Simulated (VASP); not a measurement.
Write the native input for VASP 6.6.1 that does the following.

| Quantity | Value |
| --- | --- |
| Task | single point |
| Functional | PBE |
| Potentials or basis | VASP PAW PBE potentials, release 64 (Ca_sv, O) |
| Cutoff | 600 eV |
| k mesh | 10 × 10 × 10 |
| Occupations | gaussian, width 0.02 eV |
| Spin | no spin polarisation |
| Dipole correction | no |
| Further INCAR settings | ALGO = Normal; EDIFF = 1e-06; NBANDS = 15 |

The structure of CaO lies in POSCAR:

```
CaO
1.0
    0.0000000000      2.2105466635      2.2105466635
    2.2105466635      0.0000000000      2.2105466635
    2.2105466635      2.2105466635      0.0000000000
Ca O
1 1
Direct
    0.0000000000      0.0000000000      0.0000000000
    0.5000000000      0.5000000000      0.5000000000
```

One way to write it, as run:

INCAR

```
  PREC = Accurate
  ENCUT = 600
  EDIFF = 1E-6
  ISMEAR = 0
  SIGMA = 0.02
  LREAL = F
  LASPH = T
  NELM = 120
  ALGO = Normal
  ISIF = 2
  LWAVE = F
  LCHARG = T
  GGA = PE
  LELF = T
  LVHAR = T
  NBANDS = 15
  GGA_COMPAT = F
```

KPOINTS

```
Automatic mesh
0
Gamma
  10 10 10
```

Potentials or basis: VASP PAW PBE potentials, release 64 (Ca_sv, O).

Run with:

```sh
$ cat potpaw_PBE.64/Ca_sv/POTCAR potpaw_PBE.64/O/POTCAR > POTCAR
$ mpirun -np 1 vasp_std > vasp.out
```

It gave:

| Quantity | Value |
| --- | --- |
| Pressure | 51.6 GPa |
| Band gap on the k mesh | 3.38 eV (least direct gap 3.63 eV) |

Caveat: the cell stands under pressure.

Wall time 16 s on 1 thread of Intel(R) Xeon(R) Processor (Emerald Rapids) (shared host), peak memory 0.17 GiB.
